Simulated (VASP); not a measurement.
Set up this calculation in VASP 6.6.1, as the native input.

| Quantity | Value |
| --- | --- |
| Task | single point |
| Functional | PBE |
| Potentials or basis | VASP PAW PBE potentials, release 64 (In_d, Te, Mo_sv) |
| Cutoff | 500 eV |
| k mesh | 3 × 3 × 3 |
| Occupations | gaussian, width 0.2 eV |
| Spin | no spin polarisation |
| Dipole correction | no |
| Further INCAR settings | ALGO = Normal; EDIFF = 1e-06; NBANDS = 52 |

The structure of In3TeMo3 lies in POSCAR:

```
In3TeMo3
1.0
    4.1472752675      2.3944304903      2.3486065394
   -4.1472752675      2.3944304903      2.3486065394
    0.0000000000     -4.7888609859      2.3486065340
In Te Mo
3 1 3
Direct
    0.1089895991      0.4903012682      0.1089895991
    0.4903012682      0.1089895991      0.1089895991
    0.1089895991      0.1089895991      0.4903012682
    0.8060151506      0.8060151506      0.8060151506
    0.2508579382      0.6619227174      0.6619227174
    0.6619227174      0.6619227174      0.2508579382
    0.6619227174      0.2508579382      0.6619227174
```

The cell was generated, and may not be a known phase.

One way to write it, as run:

INCAR

```
ALGO = Normal
EDIFF = 1E-6
ENCUT = 500
GGA = PE
GGA_COMPAT = False
ISIF = 2
ISMEAR = 0
LASPH = True
LCHARG = False
LREAL = False
LWAVE = False
NBANDS = 52
NELM = 120
PREC = Accurate
SIGMA = 0.2
```

KPOINTS

```
k-points
0
Gamma
  3 3 3
```

Potentials or basis: VASP PAW PBE potentials, release 64 (In_d, Te, Mo_sv).

Launch:

```console
$ cat potpaw_PBE.64/In_d/POTCAR potpaw_PBE.64/Te/POTCAR potpaw_PBE.64/Mo_sv/POTCAR > POTCAR
$ mpirun -np 1 vasp_std > vasp.out
```

It gave:

```yaml
Pressure: 0.0 GPa
Largest_force: 0.069 eV/Å
Band_gap_on_the_k_mesh: zero (an odd number of electrons rules out a gap without spin polarisation)
```

Caveat: the k points lie up to 0.42 Å⁻¹ apart, too coarse for converged energies and pressures of a metal; spin-orbit coupling is left out, which moves the levels of the heavy elements.

Run time: 85 s on 1 thread of Intel Xeon 8259CL, with other jobs on the host, peak memory 0.25 GiB.
